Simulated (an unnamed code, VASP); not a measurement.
Ga3Sb: VASP beside the unnamed code

```xyz
4
Lattice="3.3900 0.0000 0.0000 0.0000 5.3398 0.0000 0.0000 0.0000 5.6748" Properties=species:S:1:pos:R:3 pbc="T T T"
Ga    1.6950    0.0000    4.5319
Ga    1.6950    0.0000    1.1429
Ga    1.6950    0.0000    2.8374
Sb    1.6950    2.6699    0.0000
```

Alike in both runs: task relaxation of cell and atoms; functional PBE; k mesh 6 × 4 × 4; occupations gaussian, width 0.1 eV; no spin polarisation.

|  | VASP | unnamed code |
| --- | --- | --- |
| version | VASP 6.6.1 | unnamed code |
| potentials or method | VASP PAW PBE potentials, release 64 (Ga_d, Sb), cutoff 600 eV | scalar-relativistic, plane waves, PAW |
| valence electrons in the cell | 44 | 54 |

|  | VASP | unnamed code | unnamed code less VASP |
| --- | --- | --- | --- |
| gap on the k mesh at the Fermi level, each at its own relaxed structure (eV) | none | none | - |
| relaxed volume (Å³/atom) | 29.65 | 29.65 | +0.004 |
| relaxed cell length with the largest relative difference (Å) | 5.144 | 5.169 | +0.0254 |

A gap of «none» marks a metal or a gap that the smearing closes. VASP's potentials hold 44 valence electrons a cell and the unnamed code's 54, so a difference there can come from the potentials and not from the codes.

Spin-orbit coupling is off throughout. Noted on VASP's run: the volume moved by over 15 %.

Time and hardware:

|  | VASP | unnamed code |
| --- | --- | --- |
| wall time | not given | 172 s |
| run on | 1 core | 1 thread |
| processor | Intel Xeon 6975P-C (Granite Rapids) | Arm Neoverse V1 |
| launch command | `mpirun -np 1 vasp_std > vasp.out` | `dft run input.yaml --threads 1 --pin off --max-ram 2560MiB --backend cpu --events-out ev --progress --plain --runs-dir out` |

Each time is that of a single run on a host shared with other jobs, which can slow it. The unnamed code's time covers its whole relaxation, of 18 steps. The unnamed code was a development build.
